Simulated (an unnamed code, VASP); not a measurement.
**One calculation of SiGe7, two programs**

The input INCAR:

```
PREC = Accurate
ENCUT = 520
EDIFF = 1E-7
ISMEAR = 0
SIGMA = 0.2
LREAL = False
LASPH = True
NELM = 80
ALGO = Normal
ISIF = 2
LWAVE = False
LCHARG = False
GGA = PE
NBANDS = 61
```

KPOINTS

```
regular mesh
0
Gamma
  6 6 2
```

File POSCAR:

```
SiGe7
1.0
    4.0450014592      0.0000000000      0.0000000000
    0.0000000000      4.0450014592      0.0000000000
    0.0000000000      0.0000000000     11.4356486925
Si Ge
1 7
Direct
    1.0000000000      0.0000000000      0.0000000000
    0.0000000000      0.5000000000      0.8796842731
    0.5000000000      0.5000000000      0.7527965851
    0.5000000000      0.0000000000      0.6264673009
    1.0000000000      0.0000000000      0.5000000000
    0.5000000000      0.0000000000      0.1203157269
    0.5000000000      0.5000000000      0.2472034149
    0.0000000000      0.5000000000      0.3735326991
```

Input for the unnamed code:

```yaml
crystal:
  lattice:
    - [4.0450014592, 0.0, 0.0]
    - [0.0, 4.0450014592, 0.0]
    - [0.0, 0.0, 11.4356486925]
  atoms:
    - { symbol: Si, position: [1.0, 0.0, 0.0] }
    - { symbol: Ge, position: [0.0, 0.5, 0.8796842731] }
    - { symbol: Ge, position: [0.5, 0.5, 0.7527965851] }
    - { symbol: Ge, position: [0.5, 0.0, 0.6264673009] }
    - { symbol: Ge, position: [1.0, 0.0, 0.5] }
    - { symbol: Ge, position: [0.5, 0.0, 0.1203157269] }
    - { symbol: Ge, position: [0.5, 0.5, 0.2472034149] }
    - { symbol: Ge, position: [0.0, 0.5, 0.3735326991] }
basis:
  ecutwfc: 420
kpoints:
  mp_grid: { grid: [6, 6, 2] }
hamiltonian:
  xc: pbe
scf:
  occupations: { method: gaussian, width: 0.2 }
  lower_state_search: "off"
output:
  forces: true
  stress: true
  eigenvalues: true
```

Alike in both runs: task single point; functional PBE; k mesh 6 × 6 × 2; occupations gaussian, width 0.2 eV; no spin polarisation.

|  | VASP | unnamed code |
| --- | --- | --- |
| version | VASP 6.6.1 | unnamed code |
| potentials or method | VASP PAW PBE potentials, release 64 (Si, Ge_d) | scalar-relativistic, plane waves, PAW |
| plane-wave cutoff (eV) | 520 | 420 |
| valence electrons in the cell | 102 | 102 |

```tsv
	VASP	unnamed code	unnamed code less VASP
gap on the k mesh at the Fermi level (eV)	none	none	-
pressure (GPa)	0.0	0.1	+0.06
traceless stress, the component that is largest in VASP (GPa)	-0.19	-0.19	+0.003
```

A gap of «none» marks a metal or a gap that the smearing closes.

Cost of the runs:

- unnamed code: 18 s of wall time on 1 thread of an Intel Xeon Platinum 8259CL (Skylake/Cascade Lake), started by `dft run input.yaml --threads 1 --pin off --max-ram 2560MiB --backend cpu --events-out ev --progress --plain --runs-dir out`.

Each run was timed once on a host shared with other jobs, which can slow it. A run may also have computed things that aren't shown. The unnamed code was a development build. These times show the scale of the cost.
